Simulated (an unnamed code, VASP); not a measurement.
## Two plane-wave programs on Ba

INCAR

```
PREC     = Accurate       # precision mode
ENCUT    = 520            # plane-wave cutoff, eV
EDIFF    = 1E-6           # SCF threshold, eV
ISMEAR   = 0              # smearing method
SIGMA    = 0.15           # smearing width, eV
LREAL    = F              # projectors in reciprocal space
LASPH    = T              # aspherical terms in the spheres
NELM     = 80             # most SCF steps
ALGO     = Fast           # electronic algorithm
ISIF     = 2              # what is computed and relaxed
LWAVE    = F              # write WAVECAR
LCHARG   = T              # write CHGCAR
GGA      = PS             # functional
LELF     = T              # ELF
LVHAR    = T            
NBANDS   = 17             # bands
```

KPOINTS

```
Automatic mesh
0
Gamma
  9 9 14
```

The input POSCAR:

```
Ba
1.0
    7.5362847984      0.0000000000      0.0000000000
   -3.7681423993      6.5266140856      0.0000000000
    0.0000000000      0.0000000000      3.3690132324
Ba
2
Direct
    0.3333333333      0.6666666667      0.5000000000
    0.6666666667      0.3333333333      0.5000000000
```

Input for the unnamed code:

```yaml
crystal:
  lattice:
    - [7.5362847984, 0.0, 0.0]
    - [-3.7681423993, 6.5266140856, 0.0]
    - [0.0, 0.0, 3.3690132324]
  atoms:
    - { symbol: Ba, position: [0.3333333333, 0.6666666667, 0.5] }
    - { symbol: Ba, position: [0.6666666667, 0.3333333333, 0.5] }
basis:
  ecutwfc: 420
kpoints:
  mp_grid: { grid: [9, 9, 14] }
hamiltonian:
  xc: pbesol
scf:
  occupations: { method: gaussian, width: 0.15 }
output:
  forces: true
  stress: true
  eigenvalues: true
```

Alike in both runs: task single point; functional PBEsol; k mesh 9 × 9 × 14; occupations gaussian, width 0.15 eV; no spin polarisation.

|  | VASP | unnamed code |
| --- | --- | --- |
| version | VASP 6.6.1 | unnamed code |
| potentials or method | VASP PAW PBE potentials, release 64 (Ba_sv) | scalar-relativistic, plane waves, PAW |
| plane-wave cutoff (eV) | 520 | 420 |
| valence electrons in the cell | 20 | 20 |

|  | VASP | unnamed code | unnamed code less VASP |
| --- | --- | --- | --- |
| gap on the k mesh at the Fermi level (eV) | none | none | - |
| pressure (GPa) | 0.6 | 0.4 | -0.14 |
| traceless stress, the component that is largest in VASP (GPa) | 3.69 | 3.50 | -0.194 |

VASP's potentials were made for PBE, not for PBEsol. A gap of «none» marks a metal or a gap that the smearing closes.

Spin-orbit coupling is off throughout.
